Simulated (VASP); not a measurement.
Here is a VASP 6.6.1 calculation.

Contents of INCAR:

```
ALGO = Normal
EDIFF = 1E-6
ENCUT = 600
GGA = CA
GGA_COMPAT = F
ISIF = 2
ISMEAR = 0
LASPH = T
LCHARG = F
LREAL = F
LWAVE = F
NBANDS = 11
NELM = 120
PREC = Accurate
SIGMA = 0.02
```

KPOINTS

```
k-points
0
Gamma
  6 6 6
```

The input POSCAR:

```
MgSe
1.0
    0.0152551049      2.9498447998      2.9160784140
    2.9498447998      0.0152551049      2.9160784140
    2.9650999047      2.9650999047      0.0000000000
Mg Se
1 1
Direct
    0.0010403813      0.0010403813     -0.0010403813
    0.2489596187      0.2489596187      0.2510403813
```

Potentials or basis: VASP PAW LDA potentials, release 64 (Mg, Se).

Run with:

```bash
$ cat potpaw_LDA.64/Mg/POTCAR potpaw_LDA.64/Se/POTCAR > POTCAR
$ mpirun -np 1 vasp_std > vasp.out
```

Question: Predict the band gap on the k mesh.

Answer: 2.53 eV.

Question: Estimate the pressure.

Answer: -0.3 GPa.

Stress tensor (GPa, compression positive):
```
-0.35 -0.24  0.00
-0.24 -0.35  0.00
 0.00  0.00 -0.16
```

Caveat: the cell differs from its parent crystal (strained cell).

Timing: the LDA single point behind this (2 atoms in its input) took 18 s of wall time on one MPI rank of AMD EPYC 9R45 (Zen 5). The host was shared, so the time is rough.
